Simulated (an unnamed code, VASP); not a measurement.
## Two plane-wave programs on P

```
P
1.0
     1.66141   -5.09728    0.00000
     1.66141    5.09728    0.00000
     0.00000    0.00000    4.16484
P
4
Direct
  0.89363 0.10637 0.07189
  0.60637 0.39363 0.57189
  0.10637 0.89363 0.92811
  0.39363 0.60637 0.42811
```

Alike in both runs: functional PBE; dispersion D3(BJ); k mesh 14 × 14 × 10; occupations gaussian, width 0.1 eV; no spin polarisation.

The unnamed code relaxed the structure, and its values are those at the end. VASP's run is a single point on that final structure, the one shown.

|  | VASP | unnamed code |
| --- | --- | --- |
| version | VASP 6.6.1 | unnamed code |
| potentials or method | VASP PAW PBE potentials, release 64 (P) | scalar-relativistic, plane waves, PAW |
| plane-wave cutoff (eV) | 520 | 420 |
| valence electrons in the cell | 20 | 20 |

VASP gave:

```
gap on the k mesh at the Fermi level (eV) : none
pressure (GPa)                            : -0.4
rms of the force components (eV/Å)        : 0.035
```

Which values does the unnamed code return?

gap on the k mesh at the Fermi level (eV): none; pressure (GPa): 0.0; rms of the force components (eV/Å): 0.001.

A gap of «none» marks a metal or a gap that the smearing closes.

Time and hardware:

|  | unnamed code | VASP |
| --- | --- | --- |
| wall time | 53 s | not given |
| run on | 1 thread | 1 core |
| processor | Intel Xeon Platinum 8488C (Sapphire Rapids) | Intel Xeon Platinum 8488C (Sapphire Rapids) |
| launch command | `dft run input.yaml --threads 1 --pin off --max-ram 2560MiB --backend cpu --events-out ev --progress --plain --runs-dir out` | `mpirun -np 1 vasp_std > vasp.out` |

Each run was timed once on a shared host, so it is rough. The unnamed code's time covers its whole relaxation, of 4 steps. The unnamed code was a development build.
